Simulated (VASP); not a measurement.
# BeS (F-43m) in VASP: further runs

BeS is run at these levels: r2SCAN; tasks: elastic constants.

Program: VASP 6.6.1. These are calculated values, not measurements. Logs are shortened: lines on timing, memory, paths and dates and some standing lists are left out, and cuts for length are marked.

## (1) The cell of the first run

Symmetry: F-43m, No. 216, cubic system. The conventional cell has a = 4.766 Å, b = 4.766 Å, c = 4.766 Å, α = 90.00°, β = 90.00°, γ = 90.00°. Be (site symmetry -43m) has 4 S at 2.06 Å within 2.7 Å. S (site symmetry -43m) has 4 Be at 2.06 Å within 2.7 Å.

## (2) Elastic constants, r2SCAN

File INCAR:

```
  PREC = Accurate
  ENCUT = 600
  EDIFF = 1E-8
  ISMEAR = 0
  SIGMA = 0.01
  LREAL = F
  LASPH = T
  NELM = 100
  ALGO = Normal
  ISIF = 3
  LWAVE = F
  LCHARG = F
  METAGGA = R2SCAN
  LMIXTAU = T
  NBANDS = 11
  IBRION = 6
  NFREE = 2
  POTIM = 0.015
  NSW = 1
```

File KPOINTS:

```
Automatic mesh
0
Gamma
  8 8 8
```

File POSCAR:

```
BeS
1.0
    0.0000000000      2.3832034012      2.3832034012
    2.3832034012      0.0000000000      2.3832034012
    2.3832034012      2.3832034012      0.0000000000
Be S
1 1
Direct
    0.0000000000      0.0000000000      0.0000000000
    0.7500000000      0.7500000000      0.7500000000
```

Potentials or basis: VASP PAW PBE potentials, release 64 (Be, S).

Launch:

```sh
$ cat potpaw_PBE.64/Be/POTCAR potpaw_PBE.64/S/POTCAR > POTCAR
$ mpirun -np 1 vasp_std > vasp.out
```

OUTCAR:

```text
PREC = Accurate
   ENCUT = 600
   EDIFF = 1E-8
   ISMEAR = 0
   LREAL = F
   LASPH = T
   NELM = 100
   ISIF = 3
   METAGGA = R2SCAN
   IBRION = 6
   NFREE = 2
   POTIM = 0.015
   NSW = 1

 ion  position               nearest neighbor table
   1  0.000  0.000  0.000-   2 2.06   2 2.06   2 2.06   2 2.06
   2  0.750  0.750  0.750-   1 2.06   1 2.06   1 2.06   1 2.06

  LATTYP: Found a face centered cubic cell.
 ALAT       =     4.7664068024

  Lattice vectors:

 A1 = (   0.0000000000,   2.3832034012,   2.3832034012)
 A2 = (   2.3832034012,   0.0000000000,   2.3832034012)
 A3 = (   2.3832034012,   2.3832034012,   0.0000000000)

Analysis of symmetry for initial positions (statically):
=====================================================================
 Subroutine PRICEL returns:
 Original cell was already a primitive cell.

 Routine SETGRP: Setting up the symmetry group for a
 face centered cubic supercell.

 Subroutine GETGRP returns: Found 24 space group operations
 (whereof 24 operations were pure point group operations)
 out of a pool of 48 trial point group operations.

The static configuration has the point symmetry T_d .

Analysis of symmetry for dynamics (positions and initial velocities):
=====================================================================
 Subroutine PRICEL returns:
 Original cell was already a primitive cell.

 Routine SETGRP: Setting up the symmetry group for a
 face centered cubic supercell.

 Subroutine GETGRP returns: Found 24 space group operations
 (whereof 24 operations were pure point group operations)
 out of a pool of 48 trial point group operations.

The dynamic configuration has the point symmetry T_d .

 Subroutine INISYM returns: Found 24 space group operations
 (whereof 24 operations are pure point group operations),
 and found     1 'primitive' translations

----------------------------------------------------------------------------------------

                                     Primitive cell

  volume of cell :      27.0716

  direct lattice vectors                    reciprocal lattice vectors
     0.000000000  2.383203401  2.383203401    -0.209801648  0.209801648  0.209801648
     2.383203401  0.000000000  2.383203401     0.209801648 -0.209801648  0.209801648
     2.383203401  2.383203401  0.000000000     0.209801648  0.209801648 -0.209801648

  length of vectors
     3.370358572  3.370358572  3.370358572     0.363387113  0.363387113  0.363387113

  position of ions in fractional coordinates (direct lattice)
     0.000000000  0.000000000  0.000000000
     0.750000000  0.750000000  0.750000000

  ion indices of the primitive-cell ions
   primitive index   ion index
                 1           1
                 2           2

----------------------------------------------------------------------------------------

 KPOINTS: Automatic mesh

Automatic generation of k-mesh.
 Grid dimensions read from file:
 generate k-points for:    8    8    8

 Generating k-lattice:

  Cartesian coordinates                     Fractional coordinates (reciprocal lattice)
    -0.026225206  0.026225206  0.026225206     0.125000000  0.000000000  0.000000000
     0.026225206 -0.026225206  0.026225206     0.000000000  0.125000000  0.000000000
     0.026225206  0.026225206 -0.026225206     0.000000000  0.000000000  0.125000000

[... 104 lines left out ...]

  energy without entropy =      -14.74639305  energy(sigma->0) =      -14.74639305

------------------------ aborting loop because EDIFF is reached ----------------------------------------

  FORCE on cell =-STRESS in cart. coord.  units (eV):
  Direction    XX          YY          ZZ          XY          YZ          ZX
  --------------------------------------------------------------------------------------
  -------------------------------------------------------------------------------------
  Total        1.2369346      1.2369346      1.2369346      0.0000000      0.0000000      0.0000000
  in kB       73.2055449     73.2055449     73.2055449      0.0000000      0.0000000      0.0000000
  external PRESSURE =      73.2055449 kB  Pullay stress =       0.0000000 kB
[... 89 lines left out ...]
  FREE ENERGIE OF THE ION-ELECTRON SYSTEM (eV)
  ---------------------------------------------------
  free  energy   TOTEN  =       -14.7241959110 eV

  energy  without entropy=      -14.7241959110  energy(sigma->0) =      -14.72419591

[... ionic steps 4 to 14 ...]

--------------------------------------- Ionic step       15  -------------------------------------------

 number of electron       8.0000001 magnetization

------------------------ aborting loop because EDIFF is reached ----------------------------------------
[... 67 lines left out ...]
--------------------------------------- Ionic step       17  -------------------------------------------

 number of electron       8.0000000 magnetization

 Free energy of the ion-electron system (eV)
  ---------------------------------------------------
  ext. energy  EPLUGINS =         0.00000000
  ---------------------------------------------------
  free energy    TOTEN  =       -14.74530822 eV

  energy without entropy =      -14.74530822  energy(sigma->0) =      -14.74530822

 E-fermi :   4.6808     XC(G=0): -10.4123

 val. band max:        4.5813854450   @ k =   0.0000   0.0000   0.0000
 cond. band min:       7.9741720906   @ k =   0.5000   0.5000   0.0000
 fundamental gap:      3.3927866456
 Fermi energy:         4.6808415422

 k-point     1 :       0.0000    0.0000    0.0000
  band No.  band energies     occupation
      1     -10.1473      2.00000
      2       4.4698      2.00000
      3       4.5271      2.00000
      4       4.5814      2.00000
      5      10.7268      0.00000
      6      10.7438      0.00000
      7      10.7648      0.00000
      8      11.6963      0.00000
      9      18.0465      0.00000
     10      18.0472      0.00000
     11      20.8695      0.00000
[... 309 lines left out ...]
 k-point    24 :      -0.3750    0.2500    0.1250
  band No.  band energies     occupation
      1      -8.0001      2.00000
      2      -1.1979      2.00000
      3       1.5063      2.00000
      4       2.4784      2.00000
      5      11.0950      0.00000
      6      11.8747      0.00000
      7      14.6358      0.00000
      8      16.0147      0.00000
      9      17.1231      0.00000
     10      21.1007      0.00000
     11      22.0321      0.00000

 [... further k-points ...]
[... 5 lines left out ...]
  --------------------------------------------------------------------------------------
  -------------------------------------------------------------------------------------
  Total        1.2377308      1.2399073      1.2399073      0.0000000     -0.0877689      0.0000000
  in kB       73.2526698     73.3814793     73.3814793      0.0000000     -5.1944288      0.0000000
  external PRESSURE =      73.3385428 kB  Pullay stress =       0.0000000 kB
[... 17 lines left out ...]
  FREE ENERGIE OF THE ION-ELECTRON SYSTEM (eV)
  ---------------------------------------------------
  free  energy   TOTEN  =       -14.7453082161 eV

  energy  without entropy=      -14.7453082161  energy(sigma->0) =      -14.74530822

 INTERNAL STRAIN TENSORS FROM STRAINED CELLS
 ============================================

 INTERNAL STRAIN TENSOR FOR ION    1 for displacements in x,y,z  (eV/Angst):
          X           Y           Z          XY          YZ          ZX
  --------------------------------------------------------------------------------
  x    -0.00000     0.00000    -0.00000     0.00000    -5.85157    -0.00000
  y     0.00000     0.00000    -0.00000     0.00000     0.00000    -5.85155
  z     0.00000     0.00000    -0.00000    -5.85212     0.00000     0.00000

 INTERNAL STRAIN TENSORS FROM DISPLACED ATOMS
 ============================================

 INTERNAL STRAIN TENSOR FOR ION    1 for displacements in x,y,z  (eV/Angst):
          X           Y           Z          XY          YZ          ZX
  --------------------------------------------------------------------------------
  x     0.00000     0.00000     0.00000     0.00000    -5.85273     0.00000
  y    -0.00000     0.00000    -0.00000     0.00000     0.00000    -5.85273
  z     0.00000     0.00000     0.00000    -5.85273     0.00000     0.00000

 INTERNAL STRAIN TENSOR FOR ION    2 for displacements in x,y,z  (eV/Angst):
          X           Y           Z          XY          YZ          ZX
  --------------------------------------------------------------------------------
  x     0.00000     0.00000     0.00000     0.00000     5.84983     0.00000
  y     0.00000     0.00000     0.00000     0.00000     0.00000     5.84983
  z     0.00000     0.00000     0.00000     5.84983     0.00000     0.00000

 Eigenvectors and eigenvalues of the dynamical matrix
 ----------------------------------------------------

   1 f  =   18.299311 THz   114.977960 2PiTHz  610.399302 cm-1    75.679834 meV
             X         Y         Z           dx          dy          dz
      0.000000  0.000000  0.000000    -0.838710    0.277696    0.000000
      3.574805  3.574805  3.574805     0.444713   -0.147244    0.000000
[... 21 lines left out ...]
   6 f/i=    0.000963 THz     0.006049 2PiTHz    0.032112 cm-1     0.003981 meV
             X         Y         Z           dx          dy          dz
      0.000000  0.000000  0.000000    -0.465660   -0.051095    0.000000
      3.574805  3.574805  3.574805    -0.878217   -0.096362    0.000000

--------------------------------------------------------------------------------------------------------

 ELASTIC MODULI CONTR FROM IONIC RELAXATION (kBar)
 Direction    XX          YY          ZZ          XY          YZ          ZX
 --------------------------------------------------------------------------------
 XX          -0.0000     -0.0000     -0.0000     -0.0000      0.0000     -0.0000
 YY          -0.0000     -0.0000     -0.0000     -0.0000     -0.0000      0.0000
 ZZ          -0.0000     -0.0000     -0.0000      0.0000     -0.0000     -0.0000
 XY          -0.0000     -0.0000      0.0000   -210.1869      0.0000      0.0000
 YZ           0.0000     -0.0000     -0.0000      0.0000   -210.1869      0.0000
 ZX          -0.0000      0.0000     -0.0000      0.0000      0.0000   -210.1869
 --------------------------------------------------------------------------------

 TOTAL ELASTIC MODULI (kBar)
 Direction    XX          YY          ZZ          XY          YZ          ZX
 --------------------------------------------------------------------------------
 XX        1846.9885    811.1086    811.1086     -0.0000      0.0000     -0.0000
 YY         811.1086   1846.9885    811.1086     -0.0000     -0.0000     -0.0000
 ZZ         811.1086    811.1086   1846.9885     -0.0000     -0.0000     -0.0000
 XY          -0.0000     -0.0000     -0.0000    963.3070     -0.0000      0.0000
 YZ           0.0000     -0.0000     -0.0000     -0.0000    963.3070      0.0000
 ZX          -0.0000     -0.0000     -0.0000      0.0000      0.0000    963.3070
 --------------------------------------------------------------------------------
```

Wall time 27 min (1 thread of Intel Xeon Platinum 8488C (Sapphire Rapids), shared host); peak memory 0.23 GiB.

Results:

* Elastic constants C11, C12, C44: 192, 88, 96 GPa
* Voigt bulk modulus: 123 GPa
* Highest phonon frequency at Γ, LO-TO splitting left out: 610 cm⁻¹

Phonon frequencies in cm⁻¹ (negative: imaginary):
```
              q point        frequencies
(0.000, 0.000, 0.000)  0 0 0 610 610 610
```

Elastic tensor in Voigt notation (GPa, in the Cartesian axes of the cell as first typed):
```
192  88  88   0   0   0
 88 192  88   0   0   0
 88  88 192   0   0   0
  0   0   0  96   0   0
  0   0   0   0  96   0
  0   0   0   0   0  96
```

Clamped-ion elastic tensor (GPa):
```
192  88  88   0   0   0
 88 192  88   0   0   0
 88  88 192   0   0   0
  0   0   0 117   0   0
  0   0   0   0 117   0
  0   0   0   0   0 117
```

Note on the elastic constants: the cell is under a pressure of 7.3 GPa, the mean of the first three numbers on OUTCAR's first "in kB" line. By convention, VASP's IBRION = 6 tables give the curvature of the energy in logarithmic strain, while the moduli and stability follow from the slopes of stress against strain. In a stressed cell the two differ by the pressure in the nine constants of the upper-left block (C11, C12, …, C33). So 7.3 GPa was added to those nine, and the others, such as C44, are unchanged. That makes C11 192 GPa in place of 185, and the Voigt bulk modulus 123 GPa in place of 116. The table in the OUTCAR excerpt is as VASP printed it.

Caveat: the cell is under stress, which shifts elastic constants; the PAW data sets were made with another functional, which shifts forces and pressure a little.

## (3) Elastic constants, r2SCAN

This run uses another cell than the first one, of 14.42 Å³/atom.

File INCAR:

```
  ALGO = Normal
  EDIFF = 1E-8
  ENCUT = 600
  IBRION = 6
  ISIF = 3
  ISMEAR = 0
  LASPH = T
  LCHARG = F
  LMIXTAU = T
  LREAL = F
  LWAVE = F
  METAGGA = R2SCAN
  NELM = 80
  NFREE = 2
  NSW = 1
  POTIM = 0.015
  PREC = Accurate
  SIGMA = 0.01
```

File KPOINTS:

```
k-points
0
Gamma
  8 8 8
```

File POSCAR:

```
BeS
1.0
    0.0000000000      2.4342241204      2.4342241204
    2.4342241204      0.0000000000      2.4342241204
    2.4342241204      2.4342241204      0.0000000000
Be S
1 1
Direct
    0.0000000000      0.0000000000      0.0000000000
    0.7500000000      0.7500000000      0.7500000000
```

Potentials or basis: VASP PAW PBE potentials, release 64 (Be, S).

Launch:

```sh
$ cat potpaw_PBE.64/Be/POTCAR potpaw_PBE.64/S/POTCAR > POTCAR
$ mpirun -np 1 vasp_std > vasp.out
```

Run time: 21 min. Hardware: 1 thread of Intel Xeon Platinum 8488C (Sapphire Rapids), shared host; peak memory 0.24 GiB.

It converged, with:

```yaml
Elastic_constants_C11_C12_C44: 165, 65, 87 GPa
Voigt_bulk_modulus: 98 GPa
Highest_phonon_frequency_at_Γ_LO-TO_splitting_left_out: 558 cm⁻¹
```

Phonon frequencies in cm⁻¹ (negative: imaginary):
| q point | frequencies |
| --- | --- |
| (0.000, 0.000, 0.000) | 0 0 0 558 558 558 |

Elastic tensor in Voigt notation (GPa, in the Cartesian axes of the cell as first typed):
```
165  65  65   0   0   0
 65 165  65   0   0   0
 65  65 165   0   0   0
  0   0   0  87   0   0
  0   0   0   0  87   0
  0   0   0   0   0  87
```

Clamped-ion elastic tensor (GPa):
```
165  65  65   0   0   0
 65 165  65   0   0   0
 65  65 165   0   0   0
  0   0   0  97   0   0
  0   0   0   0  97   0
  0   0   0   0   0  97
```

Note on the elastic constants: here the cell is under a pressure of 0.31 GPa, so 0.31 GPa was added to the nine constants of the upper-left block (C11, C12, …, C33). That makes C11 165 GPa in place of 164.

Caveat: the PAW data sets were made with another functional, which shifts forces and pressure a little.

## (4) Elastic constants, r2SCAN

This run uses another cell than the first one, of 13.89 Å³/atom.

File INCAR:

```
PREC     = Accurate       # precision mode
ENCUT    = 600            # plane-wave cutoff, eV
EDIFF    = 1E-8           # SCF threshold, eV
ISMEAR   = 0              # smearing method
SIGMA    = 0.01           # smearing width, eV
LREAL    = F              # projectors in reciprocal space
LASPH    = T              # aspherical terms in the spheres
NELM     = 60             # most SCF steps
ALGO     = Normal         # electronic algorithm
ISIF     = 3              # what is computed and relaxed
LWAVE    = F              # write WAVECAR
LCHARG   = F              # write CHGCAR
METAGGA  = R2SCAN         # meta-GGA
LMIXTAU  = T            
NBANDS   = 11             # bands
IBRION   = 6              # ionic algorithm
NFREE    = 2            
POTIM    = 0.015          # step
NSW      = 1              # ionic steps
```

File KPOINTS:

```
regular mesh
0
Gamma
  8 8 8
```

File POSCAR:

```
BeS
1.0
    0.0000000000      2.4035405130      2.4035405130
    2.4035405130      0.0000000000      2.4035405130
    2.4035405130      2.4035405130      0.0000000000
Be S
1 1
Direct
    0.0000000000      0.0000000000      0.0000000000
    0.7500000000      0.7500000000      0.7500000000
```

Launch:

```sh
$ cat potpaw_PBE.64/Be/POTCAR potpaw_PBE.64/S/POTCAR > POTCAR
$ mpirun -np 1 vasp_std > vasp.out
```

It took 18 min on 1 thread of Intel Xeon 6975P-C (Granite Rapids), shared host; peak memory 0.24 GiB.

It converged, with:

```yaml
Elastic_constants_C11_C12_C44: 181, 79, 93 GPa
Voigt_bulk_modulus: 113 GPa
Highest_phonon_frequency_at_Γ_LO-TO_splitting_left_out: 589 cm⁻¹
```

Phonon frequencies in cm⁻¹ (negative: imaginary):
```csv
q point,frequencies
"(0.000, 0.000, 0.000)",0 0 0 589 589 589
```

Elastic tensor in Voigt notation (GPa, in the Cartesian axes of the cell as first typed):
```
181  79  79   0   0   0
 79 181  79   0   0   0
 79  79 181   0   0   0
  0   0   0  93   0   0
  0   0   0   0  93   0
  0   0   0   0   0  93
```

Clamped-ion elastic tensor (GPa):
```
181  79  79   0   0   0
 79 181  79   0   0   0
 79  79 181   0   0   0
  0   0   0 109   0   0
  0   0   0   0 109   0
  0   0   0   0   0 109
```

Note on the elastic constants: here the cell is under a pressure of 4.3 GPa, so 4.3 GPa was added to the nine constants of the upper-left block (C11, C12, …, C33). That makes C11 181 GPa in place of 176, and the Voigt bulk modulus 113 GPa in place of 108.

Caveat: the cell is under stress, which shifts elastic constants; the PAW data sets were made with another functional, which shifts forces and pressure a little.
